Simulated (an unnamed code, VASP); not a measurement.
# AlCo: VASP beside the unnamed code

```
Co Al
1.0
     2.80048    0.00000    0.00000
     0.00000    2.80048    0.00000
     0.00000    0.00000    2.80048
Co Al
1 1
Cartesian
  1.4002 1.4002 1.4002
  0.0000 0.0000 0.0000
```

Alike in both runs: task single point; functional HSE06; k mesh 6 × 6 × 6; occupations fermi-dirac, width 0.05 eV; collinear spin.

```csv
,VASP,unnamed code
version,VASP 6.6.1,unnamed code
potentials or method,"VASP PAW PBE potentials, release 64 (Co, Al)",unnamed-code PAW
plane-wave cutoff (eV),520,420
valence electrons in the cell,12,20
```

```tsv
	VASP	unnamed code	unnamed code less VASP
gap on the k mesh at the Fermi level (eV)	none	none	-
pressure (GPa)	3.9	3.8	-0.10
net moment per atom (μB)	0.12	0.12	0.000
size of the moment on the site where the two differ most (μB)	0.40	0.45	+0.046
```

Site moments also hang on the region over which each program counts them. A gap of «none» marks a metal or a gap that the smearing closes. The functional is the same, so the differences come from potentials, cutoffs and numerics. VASP's potentials hold 12 valence electrons a cell and the unnamed code's 20, so a difference there can come from the potentials and not from the codes.

The k mesh is coarse, so the values compare programs but aren't converged. Noted on the unnamed code's run: the magnetic or orbital state may not be the lowest.

How long it took:

|  | VASP | unnamed code |
| --- | --- | --- |
| wall time | not given | 28 s |
| run on | 1 core | 2 threads |
| processor | virtual AMD Turin | AMD EPYC 7R13 (Zen 3) |
| GPUs | none | 1 NVIDIA H100 GPU |
| launch command | `mpirun -np 1 vasp_std > vasp.out` | not recorded |

Each time is that of a single run on a host shared with other jobs, which can slow it. A run may also have computed things that aren't shown. The unnamed code was a development build. These times show the scale of the cost.
